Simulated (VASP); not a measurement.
Crystal: AgHBr.

```xyz
6
Lattice="3.2931 0.0000 0.0000 -1.6466 2.8519 0.0000 0.0000 0.0000 9.7606" Properties=species:S:1:pos:R:3 pbc="T T T"
Ag    0.0000    1.9013    6.2857
Ag    1.6466    0.9506    3.4748
H     0.0000    1.9013    4.3106
H     1.6466    0.9506    5.4500
Br    0.0000    1.9013    1.6477
Br    1.6466    0.9506    8.1129
```

This cell differs from its parent crystal: Zr replaced by Ag, lengths x 0.945, strained.

Base run:

| Quantity | Value |
| --- | --- |
| Program | VASP 6.6.1 |
| Functional | PBEsol |
| Potentials or basis | VASP PAW PBE potentials, release 64 (Ag, H, Br) |
| Cutoff | 520 eV |
| k mesh | 12 × 12 × 4 |
| Occupations | gaussian, width 0.1 eV |
| Spin | no spin polarisation |

Its results: band gap on the k mesh zero (bands 19 and 20 overlap by 0.58 eV); pressure 8.4 GPa; largest force 1.845 eV/Å.

Q: The run is repeated on the same cell with these changes: dispersion from none to D3(BJ). What comes out?

A: Band gap on the k mesh zero (bands 19 and 20 overlap by 0.58 eV); pressure 5.7 GPa; largest force 1.862 eV/Å.

Dispersion adds attraction, which lowers the pressure at fixed volume and, as a term added to the energy, leaves the levels alone.

Caveats: the PAW data sets were made with another functional, which shifts forces and pressure a little; the stress differs along the axes, from 3 to 11 GPa (at least some runs); this functional lacks dispersion, which binds layers or chains, so the pressure and a relaxed spacing across them are unreliable (at least some runs); the stress differs along the axes, from 0 to 8 GPa (at least some runs).

Wall times with 6 atoms in the input: PBEsol+D3(BJ) single point, 2.2 min; PBEsol single point, 2.2 min. They ran on one MPI rank of Intel Xeon Platinum 8488C (Sapphire Rapids). Launch command: `mpirun -np 1 vasp_std > vasp.out`. This isn't a like-for-like benchmark. The hosts were shared, so the times are rough.
